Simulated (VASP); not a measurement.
Input of a VASP 6.6.1 run:

File INCAR:

```
SYSTEM = C
  PREC = Accurate
  ENCUT = 600
  EDIFF = 1E-8
  ISMEAR = 0
  SIGMA = 0.01
  LREAL = .FALSE.
  LASPH = .TRUE.
  NELM = 120
  ALGO = Normal
  ISIF = 3
  LWAVE = .FALSE.
  LCHARG = .FALSE.
  GGA = PE
  NBANDS = 11
  IBRION = 6
  NFREE = 2
  POTIM = 0.015
  NSW = 1
  GGA_COMPAT = .FALSE.
```

File KPOINTS:

```
regular mesh
0
G
  10 10 10
  0 0 0
```

POSCAR

```
C
1.0
    0.0000000000      1.7857721271      1.7857721271
    1.7857721271      0.0000000000      1.7857721271
    1.7857721271      1.7857721271      0.0000000000
C
2
Direct
    0.0000000000      0.0000000000      0.0000000000
    0.2500000000      0.2500000000      0.2500000000
```

Potentials or basis: VASP PAW PBE potentials, release 64 (C).

Run with:

```console
$ cat potpaw_PBE.64/C/POTCAR > POTCAR
$ mpirun -np 1 vasp_std > vasp.out
```

**Question.** Estimate the elastic constants C11, C12, C44.

**Answer.** 1050, 124, 559 GPa.

**Question.** What does it give for the Voigt bulk modulus?

**Answer.** 433 GPa.

**Question.** Estimate the highest phonon frequency at Γ.

**Answer.** 1293 cm⁻¹.

Phonon frequencies in cm⁻¹ (negative: imaginary):
```tsv
q point	frequencies
(0.000, 0.000, 0.000)	0 0 0 1293 1293 1293
```

Timing: the PBE elastic-constant run behind this (2 atoms in its input) took 4.2 min of wall time on one MPI rank of Intel Xeon (Emerald Rapids). The host was shared with other jobs.
